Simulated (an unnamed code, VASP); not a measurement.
## SnGe5: VASP beside the unnamed code

```xyz
6
Lattice="3.1530 0.0000 0.0000 -1.5765 2.7306 0.0000 0.0000 0.0000 14.7225" Properties=species:S:1:pos:R:3 pbc="T T T"
Sn    0.0000    0.0000    0.0000
Ge    1.5765    0.9102    9.7510
Ge    0.0000    0.0000    7.3613
Ge    0.0000    1.8204    4.9715
Ge    1.5765    0.9102    2.7469
Ge    0.0000    1.8204   11.9757
```

Alike in both runs: functional PBE; k mesh 12 × 12 × 4; occupations gaussian, width 0.1 eV; no spin polarisation.

The unnamed code relaxed the structure, and its values are those at the end. VASP's run is a single point on that final structure, the one shown.

|  | VASP | unnamed code |
| --- | --- | --- |
| version | VASP 6.6.1 | unnamed code |
| potentials or method | VASP PAW PBE potentials, release 64 (Sn_d, Ge_d) | scalar-relativistic, plane waves, PAW |
| plane-wave cutoff (eV) | 520 | 420 |
| valence electrons in the cell | 84 | 84 |

```tsv
	VASP	unnamed code	unnamed code less VASP
gap on the k mesh at the Fermi level (eV)	none	none	-
pressure (GPa)	0.0	0.0	-0.01
```

A gap of «none» marks a metal or a gap that the smearing closes.

How long it took:

|  | VASP | unnamed code |
| --- | --- | --- |
| wall time | not given | 78 s |
| run on | 1 core | 1 thread |
| processor | Intel Xeon 8259CL | Intel Xeon 6975P-C (Granite Rapids) |
| launch command | `mpirun -np 1 vasp_std > vasp.out` | `dft run input.yaml --threads 1 --pin off --max-ram 2560MiB --backend cpu --events-out ev --progress --plain --runs-dir out` |

Each time is that of a single run on a host shared with other jobs, which can slow it. The unnamed code's time covers its whole relaxation, of 6 steps. The unnamed code was a development build.
